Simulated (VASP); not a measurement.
The system is Nb2SiO.

```
CELL_PARAMETERS angstrom
4.20014 0.00000 0.00000
-2.10007 3.63742 0.00000
0.00000 0.00000 4.06994
ATOMIC_POSITIONS crystal
Nb 0.33333 0.66667 0.50000
Nb 0.66667 0.33333 0.50000
Si 0.00000 0.00000 0.00000
O 0.00000 0.00000 0.50000
```

The cell was generated, and may not be a known phase.

```yaml
Program: VASP 6.6.1
Task: relaxation of cell and atoms
Functional: PBE
Potentials_or_basis: VASP PAW PBE potentials, release 64 (Nb_sv, Si, O)
Cutoff: 600 eV
k_mesh: 4 × 4 × 4
Occupations: gaussian, width 0.15 eV
Spin: no spin polarisation
```

At the start: pressure 10.1 GPa; volume 15.54 Å³/atom.

Problem. How do energy, volume and symmetry change on relaxing?

Solution. Over 6 steps the energy falls by 417.1 meV/atom and the volume is 15.77 Å³/atom (+1.4 %); space group P6/mmm (No. 191, to 0.1 Å) before and after.

Step by step:
```csv
step,energy change (eV),largest force (eV/Å),pressure (GPa),volume (Å³)
1,0.0000,0.0000,10.13,62.18
2,-0.9381,0.0000,-11.67,70.75
3,-0.9356,0.0000,-10.83,70.14
4,-1.6610,0.0000,0.49,62.67
5,-1.6619,0.0000,1.09,62.47
6,-1.6683,0.0000,0.33,63.07
```

Final structure:
```
CELL_PARAMETERS angstrom
4.72304 0.00000 0.00000
-2.36152 4.09028 0.00000
0.00000 0.00000 3.26457
ATOMIC_POSITIONS crystal
Nb 0.33333 0.66667 0.50000
Nb 0.66667 0.33333 0.50000
Si 0.00000 0.00000 0.00000
O 0.00000 0.00000 0.50000
```

Caveat: the k points lie up to 0.48 Å⁻¹ apart in the final cell, too coarse for converged energies and pressures of a metal; a cell axis changed by over 15 % at a fixed basis, so the end point is rough.

The PBE cell relaxation behind this (4 atoms in its input) needed 2 min of wall time on one MPI rank of Intel Xeon 8481C. Launch command: `mpirun -np 1 vasp_std > vasp.out`. The host was shared with other jobs.
